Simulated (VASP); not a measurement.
# Si (I4_1/amd) in VASP: a series of runs

Aim: see how the results for Si move with the level of theory and the settings. Levels: PBE, LDA. Tasks: single point.

Everything below comes from runs of VASP 6.6.1. Logs are shortened: lines on timing, memory, paths and dates and some standing lists are left out, and cuts for length are marked.

## (1) The cell of the first run

The typed cell holds 4 atoms: a = 3.840 Å, b = 3.840 Å, c = 5.434 Å, α = 90.00°, β = 90.00°, γ = 90.00°.

## (2) Single point, PBE

The input, INCAR:

```
SYSTEM = Si
PREC     = Accurate       ! precision mode
ENCUT    = 500            ! plane-wave cutoff, eV
EDIFF    = 1E-6           ! SCF threshold, eV
ISMEAR   = 0              ! smearing method
SIGMA    = 0.01           ! smearing width, eV
LREAL    = .FALSE.        ! projectors in reciprocal space
LASPH    = .TRUE.         ! aspherical terms in the spheres
NELM     = 120            ! most SCF steps
ALGO     = Normal         ! electronic algorithm
ISIF     = 2              ! what is computed and relaxed
LWAVE    = .FALSE.        ! write WAVECAR
LCHARG   = .TRUE.         ! write CHGCAR
GGA      = PE             ! functional
LELF     = .TRUE.         ! ELF
LVHAR    = .TRUE.       
NBANDS   = 16             ! bands
GGA_COMPAT= .FALSE.
```

The input, KPOINTS:

```
Automatic mesh
0
G
  8 8 6
  0 0 0
```

The input, POSCAR:

```
Si
1.0
    3.8402969286      0.0000000000      0.0000000000
    0.0000000000      3.8402969286      0.0000000000
    0.0000000000      0.0000000000      5.4343572483
Si
4
Direct
    0.0000000000      0.0000000000      0.0000000000
    0.5000000000      0.0000000000      0.2500000000
    0.5000000000      0.5000000000      0.5000000000
    0.0000000000      0.5000000000      0.7500000000
```

Potentials or basis: VASP PAW PBE potentials, release 64 (Si).

The run is started by

```
cat potpaw_PBE.64/Si/POTCAR > POTCAR
mpirun -np 1 vasp_std > vasp.out
```

OUTCAR:

```text
SYSTEM = Si
   PREC = Accurate
   ENCUT = 500
   EDIFF = 1E-6
   ISMEAR = 0
   LREAL = .FALSE.
   LASPH = .TRUE.
   NELM = 120
   ISIF = 2
   GGA = PE

 ion  position               nearest neighbor table
   1  0.000  0.000  0.000-   2 2.35   4 2.35   4 2.35   2 2.35
   2  0.500  0.000  0.250-   1 2.35   3 2.35   3 2.35   1 2.35
   3  0.500  0.500  0.500-   2 2.35   4 2.35   2 2.35   4 2.35
   4  0.000  0.500  0.750-   1 2.35   3 2.35   1 2.35   3 2.35

  LATTYP: Found a simple tetragonal cell.
 ALAT       =     3.8402969286
 C/A-ratio  =     1.4150877782

  Lattice vectors:

 A1 = (   3.8402969286,   0.0000000000,   0.0000000000)
 A2 = (   0.0000000000,   3.8402969286,   0.0000000000)
 A3 = (   0.0000000000,   0.0000000000,   5.4343572483)

Analysis of symmetry for initial positions (statically):
=====================================================================
 Subroutine PRICEL returns following result:

  LATTYP: Found a body centered tetragonal cell.
 ALAT       =     3.8402969286
 C/A-ratio  =     1.4150877782

  Lattice vectors:

 A1 = (   1.9201484643,  -1.9201484643,  -2.7171786242)
 A2 = (  -1.9201484643,   1.9201484643,  -2.7171786241)
 A3 = (   1.9201484643,   1.9201484643,   2.7171786241)

   2 primitive cells build up your supercell.

 Routine SETGRP: Setting up the symmetry group for a
 simple tetragonal supercell.

 Subroutine GETGRP returns: Found 16 space group operations
 (whereof  8 operations were pure point group operations)
 out of a pool of 16 trial point group operations.

The static configuration has the point symmetry D_2d.
 The point group associated with its full space group is D_4h.

Analysis of symmetry for dynamics (positions and initial velocities):
=====================================================================
 Subroutine PRICEL returns following result:

  LATTYP: Found a body centered tetragonal cell.
 ALAT       =     3.8402969286
 C/A-ratio  =     1.4150877782

  Lattice vectors:

 A1 = (   1.9201484643,  -1.9201484643,  -2.7171786242)
 A2 = (  -1.9201484643,   1.9201484643,  -2.7171786241)
 A3 = (   1.9201484643,   1.9201484643,   2.7171786241)

   2 primitive cells build up your supercell.

 Routine SETGRP: Setting up the symmetry group for a
[... 104 lines left out ...]
   LASPH  =      T    aspherical Exc in radial PAW
   ENCUT  =  500.0 eV  36.75 Ry    6.06 a.u.   7.00  7.00  9.91*2*pi/ulx,y,z
   NELM   =    120;   NELMIN=  2; NELMDL= -5     # of ELM steps
   EDIFF  = 0.1E-05   stopping-criterion for ELM
   LREAL  =      F    real-space projection
   EDIFFG = 0.1E-04   stopping-criterion for IOM
   NSW    =      0    number of steps for IOM
   IBRION =     -1    ionic relax: 0-MD 1-quasi-New 2-CG
   NFREE  =      0    steps in history (QN), initial steepest desc. (CG)
   ISIF   =      2    stress and relaxation
   ISYM   =      2    0-nonsym 1-usesym 2-fastsym
   POTIM  = 0.5000    time-step for ionic-motion
   TEBEG  =    0.0;   TEEND  =   0.0 temperature during run
   PSTRESS=    0.0 pullay stress
   NELECT =      16.0000    total number of electrons
   NUPDOWN=      -1.0000    fix difference up-down
   EMIN   =  10.00;   EMAX   =-10.00  energy-range for DOS
   EFERMI =   0.00;   METHOD = LEGACY
   ISMEAR =     0;   SIGMA  =   0.01  broadening in eV -4-tet -1-fermi 0-gaus
   EFERMI_NEDOS =   21; number of points for ismear=-14 and -15
   IALGO  =     38    algorithm
   IMIX   =      4    mixing-type and parameters
     AMIX     =   0.40;   BMIX     =  1.00
     AMIX_MAG =   1.60;   BMIX_MAG =  1.00
  volume/ion in A,a.u.               =      20.04       135.21
  Fermi-wavevector in a.u.,A,eV,Ry     =   0.956802  1.808094 12.455735  0.915471
  Thomas-Fermi vector in A             =   2.085763
   LORBIT       =      0    0 simple, 1 ext, 2 COOP (PROOUT), +10 PAW based schemes
   GGA     = PE    functional components
   LHFCALC =     F    Hartree Fock is set to
   AEXX    =    0.0000 exact exchange contribution
   IVDW    =     0    specifies the selected vdW correction
   LEPSILON=     F    determine dielectric tensor
   LRPA    =     F    only Hartree local field effects (RPA)
 non-spin polarized calculation
 Gauss-broadening in eV      SIGMA  =   0.01
  energy-cutoff  :      500.00
  volume of cell :       80.15
 maximum number of plane-waves:      2072
   NGX = 15   NGY = 15   NGZ = 19

 number of electron      15.9999999 magnetization

 Free energy of the ion-electron system (eV)
  ---------------------------------------------------
  ext. energy  EPLUGINS =         0.00000000
  ---------------------------------------------------
  free energy    TOTEN  =       -21.68780044 eV

  energy without entropy =      -21.68780044  energy(sigma->0) =      -21.68780044

 E-fermi :   5.8874     XC(G=0):  -9.4061

 val. band max:        5.8195964500   @ k =   0.0000   0.0000   0.0000
 cond. band min:       6.3959195425   @ k =   0.0000   0.0000   0.1667
 fundamental gap:      0.5763230925
 Fermi energy:         5.8874323364

 k-point     1 :       0.0000    0.0000    0.0000
  band No.  band energies     occupation
      1      -6.1339      2.00000
      2      -1.9949      2.00000
      3      -1.9949      2.00000
      4       2.9745      2.00000
      5       2.9745      2.00000
      6       5.8152      2.00000
[... 433 lines left out ...]
      3      -0.1831      2.00000
      4      -0.1831      2.00000
      5       2.6960      2.00000
      6       2.6960      2.00000
[... 8 lines left out ...]
     15      11.4266      0.00000
     16      11.4266      0.00000

 [... further k-points ...]

------------------------ aborting loop because EDIFF is reached ----------------------------------------

  FORCE on cell =-STRESS in cart. coord.  units (eV):
  Direction    XX          YY          ZZ          XY          YZ          ZX
  --------------------------------------------------------------------------------------
  -------------------------------------------------------------------------------------
  Total        0.9546357      0.9546357      0.8981810      0.0000000      0.0000000      0.0000000
  in kB       19.0840466     19.0840466     17.9554655      0.0000000      0.0000000      0.0000000
  external PRESSURE =      18.7078529 kB  Pullay stress =       0.0000000 kB

 VOLUME and BASIS-vectors are now :
 -----------------------------------------------------------------------------
  energy-cutoff  :      500.00
  volume of cell :       80.15
      direct lattice vectors                 reciprocal lattice vectors
     3.840296929  0.000000000  0.000000000     0.260396531  0.000000000  0.000000000
     0.000000000  3.840296929  0.000000000     0.000000000  0.260396531  0.000000000
     0.000000000  0.000000000  5.434357248     0.000000000  0.000000000  0.184014402

 POSITION                                       TOTAL-FORCE (eV/Angst)
 -----------------------------------------------------------------------------------
      0.00000      0.00000      0.00000         0.000000      0.000000     -0.000000
      1.92015      0.00000      1.35859        -0.000000     -0.000000      0.000000
      1.92015      1.92015      2.71718         0.000000      0.000000     -0.000000
      0.00000      1.92015      4.07577         0.000000     -0.000000     -0.000000
 -----------------------------------------------------------------------------------
    total drift:                               -0.000000      0.000000      0.000000

  FREE ENERGIE OF THE ION-ELECTRON SYSTEM (eV)
  ---------------------------------------------------
  free  energy   TOTEN  =       -21.6878004355 eV

  energy  without entropy=      -21.6878004355  energy(sigma->0) =      -21.68780044
```

OSZICAR:

```text
N       E                     dE             d eps       ncg     rms          rms(c)
DAV:   1     0.239979151740E+02    0.23998E+02   -0.57664E+03  1920   0.773E+02
DAV:   2    -0.202336772486E+02   -0.44232E+02   -0.39550E+02  2680   0.118E+02
DAV:   3    -0.220270549027E+02   -0.17934E+01   -0.17812E+01  2600   0.218E+01
DAV:   4    -0.220471564382E+02   -0.20102E-01   -0.20098E-01  2440   0.304E+00
DAV:   5    -0.220474964863E+02   -0.34005E-03   -0.34003E-03  2552   0.369E-01    0.690E+00
DAV:   6    -0.217983819508E+02    0.24911E+00   -0.10284E-01  2216   0.151E+00    0.422E+00
DAV:   7    -0.216849985916E+02    0.11338E+00   -0.21772E-01  2280   0.229E+00    0.247E-01
DAV:   8    -0.216872334283E+02   -0.22348E-02   -0.14714E-02  2264   0.605E-01    0.102E-01
DAV:   9    -0.216877098821E+02   -0.47645E-03   -0.62082E-04  2544   0.145E-01    0.793E-02
DAV:  10    -0.216878006704E+02   -0.90788E-04   -0.11394E-04  2184   0.550E-02    0.156E-02
DAV:  11    -0.216878004355E+02    0.23495E-06   -0.23716E-06  2600   0.923E-03
   1 F= -.21687800E+02 E0= -.21687800E+02  d E =-.304502E-24
```

stdout:

```text
POSCAR found type information on POSCAR Si
 POSCAR found :  1 types and       4 ions
 scaLAPACK will be used
 LDA part: xc-table for (Slater+PW92), standard interpolation
 POSCAR, INCAR and KPOINTS ok, starting setup
 FFT: planning ... GRIDC
 FFT: planning ... GRID_SOFT
 FFT: planning ... GRID
 WAVECAR not read
 entering main loop
```

It took 78 s on 1 thread of Intel Xeon 8259CL, shared host; peak memory 0.2 GiB.

What came out:

```yaml
Free_energy: -21.6878 eV
Pressure: 1.9 GPa
Band_gap_on_the_k_mesh: 0.58 eV
```

Levels at points of the mesh, in eV from the valence-band top:
```tsv
k point	band 6	band 7	band 8	band 9	band 10	band 11
(0.00, 0.00, 0.00)	0.00	0.00	0.00	0.71	0.71	2.56
(0.50, 0.00, 0.00)	-3.75	-1.32	-1.32	2.45	2.45	4.79
(0.50, 0.50, 0.00)	-2.85	-2.85	-2.85	0.71	0.71	0.71
(0.00, 0.00, 0.50)	-1.89	-1.89	-1.89	1.13	1.13	3.13
(0.50, 0.00, 0.50)	-1.20	-1.19	-1.19	1.54	1.54	3.34
(0.50, 0.50, 0.50)	-3.85	-3.85	-3.85	4.26	4.26	4.26
```

## (3) Single point, LDA

The input, INCAR:

```
SYSTEM = Si
PREC = Accurate
ENCUT = 500
EDIFF = 1E-6
ISMEAR = 0
SIGMA = 0.01
LREAL = .FALSE.
LASPH = .TRUE.
NELM = 120
ALGO = Normal
ISIF = 2
LWAVE = .FALSE.
LCHARG = .FALSE.
NBANDS = 16
GGA_COMPAT = .FALSE.
```

KPOINTS is that of step 2.

POSCAR is that of step 2.

Potentials or basis: VASP PAW LDA potentials, release 64 (Si).

The run is started by

```
cat potpaw_LDA.64/Si/POTCAR > POTCAR
mpirun -np 1 vasp_std > vasp.out
```

OUTCAR:

```text
SYSTEM = Si
   PREC = Accurate
   ENCUT = 500
   EDIFF = 1E-6
   ISMEAR = 0
   LREAL = .FALSE.
   LASPH = .TRUE.
   NELM = 120
   ISIF = 2

 ion  position               nearest neighbor table
   1  0.000  0.000  0.000-   2 2.35   4 2.35   4 2.35   2 2.35
   2  0.500  0.000  0.250-   1 2.35   3 2.35   3 2.35   1 2.35
   3  0.500  0.500  0.500-   2 2.35   4 2.35   2 2.35   4 2.35
   4  0.000  0.500  0.750-   1 2.35   3 2.35   1 2.35   3 2.35

  LATTYP: Found a simple tetragonal cell.
 ALAT       =     3.8402969286
 C/A-ratio  =     1.4150877782

  Lattice vectors:
[... 672 lines left out ...]
  --------------------------------------------------------------------------------------
  -------------------------------------------------------------------------------------
  Total       -0.7371613     -0.7371613     -0.7964447      0.0000000      0.0000000      0.0000000
  in kB      -14.7365336    -14.7365336    -15.9216623      0.0000000      0.0000000      0.0000000
  external PRESSURE =     -15.1315765 kB  Pullay stress =       0.0000000 kB

 VOLUME and BASIS-vectors are now :
 -----------------------------------------------------------------------------
  energy-cutoff  :      500.00
  volume of cell :       80.15
      direct lattice vectors                 reciprocal lattice vectors
     3.840296929  0.000000000  0.000000000     0.260396531  0.000000000  0.000000000
     0.000000000  3.840296929  0.000000000     0.000000000  0.260396531  0.000000000
     0.000000000  0.000000000  5.434357248     0.000000000  0.000000000  0.184014402

 POSITION                                       TOTAL-FORCE (eV/Angst)
 -----------------------------------------------------------------------------------
      0.00000      0.00000      0.00000        -0.000000      0.000000     -0.000000
      1.92015      0.00000      1.35859         0.000000     -0.000000     -0.000000
      1.92015      1.92015      2.71718        -0.000000      0.000000      0.000000
      0.00000      1.92015      4.07577         0.000000     -0.000000      0.000000
 -----------------------------------------------------------------------------------
    total drift:                               -0.000000      0.000000      0.000000

  FREE ENERGIE OF THE ION-ELECTRON SYSTEM (eV)
  ---------------------------------------------------
  free  energy   TOTEN  =       -23.8307401717 eV

  energy  without entropy=      -23.8307401717  energy(sigma->0) =      -23.83074017
```

OSZICAR:

```text
N       E                     dE             d eps       ncg     rms          rms(c)
DAV:   1     0.222093421152E+02    0.22209E+02   -0.57530E+03  1920   0.773E+02
DAV:   2    -0.224598620833E+02   -0.44669E+02   -0.39981E+02  2680   0.119E+02
DAV:   3    -0.243293126381E+02   -0.18695E+01   -0.18568E+01  2624   0.223E+01
DAV:   4    -0.243515565031E+02   -0.22244E-01   -0.22239E-01  2456   0.322E+00
DAV:   5    -0.243519565884E+02   -0.40009E-03   -0.40006E-03  2576   0.403E-01    0.708E+00
DAV:   6    -0.239938109037E+02    0.35815E+00   -0.14348E-01  2176   0.174E+00    0.425E+00
DAV:   7    -0.238303399086E+02    0.16347E+00   -0.27865E-01  2224   0.246E+00    0.296E-01
DAV:   8    -0.238307915292E+02   -0.45162E-03   -0.21877E-02  2312   0.753E-01    0.941E-02
DAV:   9    -0.238307129376E+02    0.78592E-04   -0.64137E-04  2472   0.136E-01    0.809E-02
DAV:  10    -0.238307394734E+02   -0.26536E-04   -0.64708E-05  2368   0.433E-02    0.699E-02
DAV:  11    -0.238307401717E+02   -0.69834E-06   -0.43864E-06  2456   0.113E-02
   1 F= -.23830740E+02 E0= -.23830740E+02  d E =-.227183E-27
```

stdout:

```text
POSCAR found type information on POSCAR Si
 POSCAR found :  1 types and       4 ions
 scaLAPACK will be used
 LDA part: xc-table for (Slater(with rela. corr.)+CA(PZ))
 , standard interpolation
 POSCAR, INCAR and KPOINTS ok, starting setup
 FFT: planning ... GRIDC
 FFT: planning ... GRID_SOFT
 FFT: planning ... GRID
 WAVECAR not read
 entering main loop
```

Wall time 78 s (1 thread of Intel Xeon 8259CL, shared host); peak memory 0.18 GiB.

What came out:

```
Free energy            : -23.8307 eV
Pressure               : -1.5 GPa
Band gap on the k mesh : 0.47 eV
```

Stress tensor (GPa, compression positive):
```
-1.47  0.00  0.00
 0.00 -1.47  0.00
 0.00  0.00 -1.59
```

A k mesh can miss the band edges.

## (4) Single point, PBE, non-collinear spin, zero start, spin-orbit coupling

The input, INCAR:

```
PREC     = Accurate       # precision mode
ENCUT    = 500            # plane-wave cutoff, eV
EDIFF    = 1E-6           # SCF threshold, eV
ISMEAR   = 0              # smearing method
SIGMA    = 0.01           # smearing width, eV
LREAL    = F              # projectors in reciprocal space
LASPH    = T              # aspherical terms in the spheres
NELM     = 200            # most SCF steps
ALGO     = Normal         # electronic algorithm
ISIF     = 2              # what is computed and relaxed
LWAVE    = F              # write WAVECAR
LCHARG   = F              # write CHGCAR
MAGMOM   = 0 0 0 0 0 0 0 0 0 0 0 0 # initial moments
LORBIT   = 11             # projections on sites
LSORBIT  = T              # spin-orbit coupling
GGA_COMPAT= F            
LORBMOM  = T            
GGA      = PE             # functional
NBANDS   = 30             # bands
```

The input, KPOINTS:

```
Automatic mesh
0
Gamma
  8 8 6
```

POSCAR is that of step 3.

Potentials or basis: VASP PAW PBE potentials, release 64 (Si).

The run is started by

```
cat potpaw_PBE.64/Si/POTCAR > POTCAR
mpirun -np 1 vasp_ncl > vasp.out
```

Wall time 5.7 min (1 thread of Intel Xeon 8259CL, shared host); peak memory 0.4 GiB.

It converged, with:

```
Free energy                                           : -21.6884 eV
Pressure                                              : 1.9 GPa
Net moment                                            : 0.00 μB per cell
Valence electrons inside the program's atomic spheres : Si 1.69
```

Stress tensor (GPa, compression positive):
```
1.90 0.00 0.00
0.00 1.90 0.00
0.00 0.00 1.79
```

Moments on the atoms (μB; x, y, z):
```
Si  0.00 0.00 0.00
Si  0.00 0.00 0.00
Si  0.00 0.00 0.00
Si  0.00 0.00 0.00
```

## (5) Summary

```tsv
level	potentials or basis	spin	gap on the mesh (eV)	pressure (GPa)
PBE	VASP PAW PBE potentials, release 64 (Si)	off	0.58	1.9
LDA	VASP PAW LDA potentials, release 64 (Si)	off	0.47	-1.5
PBE	VASP PAW PBE potentials, release 64 (Si)	non-collinear, zero start, SOC	-	1.9
```

Alike in all rows: task single point; cell as given; k mesh 8 × 8 × 6; cutoff (eV) 500; smearing gaussian 0.01 eV.

Absolute energies hang on the potentials; compare differences alone.
